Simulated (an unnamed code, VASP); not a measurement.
BaTiO3: VASP beside the unnamed code

File INCAR:

```
PREC = Accurate ; ENCUT = 1000
EDIFF = 1E-8 ; ISMEAR = -1
SIGMA = 0.03 ; LREAL = False
LASPH = True ; NELM = 120
ALGO = Normal ; ISIF = 2
LWAVE = False ; LCHARG = False
GGA = PS ; LEFG = True
NBANDS = 28 ; GGA_COMPAT = False
```

Contents of KPOINTS:

```
regular mesh
0
Gamma
  7 7 7
```

The input POSCAR:

```
BaTiO3
1.0
    4.0524349834      0.0000000000      0.0000000000
    0.0000000000      4.0524349834      0.0000000000
    0.0000000000      0.0000000000      4.0708744846
Ba Ti O
1 1 3
Direct
    0.0000000000      0.0000000000      0.0000000000
    0.5000000000      0.5000000000      0.5000000000
    0.5000000000      0.5000000000      0.0000000000
    0.5000000000      0.0000000000      0.5000000000
    0.0000000000      0.5000000000      0.5000000000
```

Input for the unnamed code:

```yaml
crystal:
  lattice:
    - [4.0524349834, 0.0, 0.0]
    - [0.0, 4.0524349834, 0.0]
    - [0.0, 0.0, 4.0708744846]
  atoms:
    - { symbol: Ba, position: [0.0, 0.0, 0.0] }
    - { symbol: Ti, position: [0.5, 0.5, 0.5] }
    - { symbol: O, position: [0.5, 0.5, 0.0] }
    - { symbol: O, position: [0.5, 0.0, 0.5] }
    - { symbol: O, position: [0.0, 0.5, 0.5] }
kpoints:
  mp_grid: { grid: [7, 7, 7] }
scf:
  occupations: { method: fermi_dirac, width: 0.03 }
hamiltonian:
  xc: pbesol
  pseudopotentials: { kind: paw }
output:
  forces: true
  stress: true
  eigenvalues: true
  efg: { contact_densities: true }
  write_density: true
  write_potential: true
  elf: true
  volumetric_format: npy
```

Change from the starting cell: volume scaled by 1.04, PAW files.

Alike in both runs: task electric field gradients; functional PBEsol; k mesh 7 × 7 × 7; occupations fermi-dirac, width 0.03 eV; no spin polarisation.

```csv
,VASP,unnamed code
version,VASP 6.6.1,unnamed code
potentials or method,"VASP PAW PBE potentials, release 64 (Ba_sv, Ti_sv, O_h)","PAW with the unnamed code's default frozen-core files, scalar-relativistic"
plane-wave cutoff (eV),1000,420
valence electrons in the cell,40,40
```

VASP gave:

| Quantity | Value |
| --- | --- |
| gap on the k mesh at the Fermi level (eV) | 1.68 |
| size of Vzz on the site where it differs most (V/Å²) | 25.8 |

Q: What did the unnamed code give for the same quantities?

A: gap on the k mesh at the Fermi level (eV): 1.74; size of Vzz on the site where it differs most (V/Å²): 26.7.

VASP's potentials were made for PBE, not for PBEsol. With one functional, cell and mesh, what is left measures potentials, basis and numerics.

Spin-orbit coupling is off throughout.

Run times:

|  | VASP | unnamed code |
| --- | --- | --- |
| wall time | not given | 2.6 s |
| run on | 1 core | 2 threads |
| processor | Intel Xeon Platinum 8488C (Sapphire Rapids) | Intel Xeon 6975P-C (Granite Rapids) |
| launch command | `mpirun -np 1 vasp_std > vasp.out` | `dft run input.yaml --threads 2 --pin off --max-ram 8192MiB --backend cpu --events-out ev --progress --plain --runs-dir out` |

Each time is that of a single run on a host shared with other jobs, which can slow it. A time includes anything else that the run computed. The unnamed code was a development build.
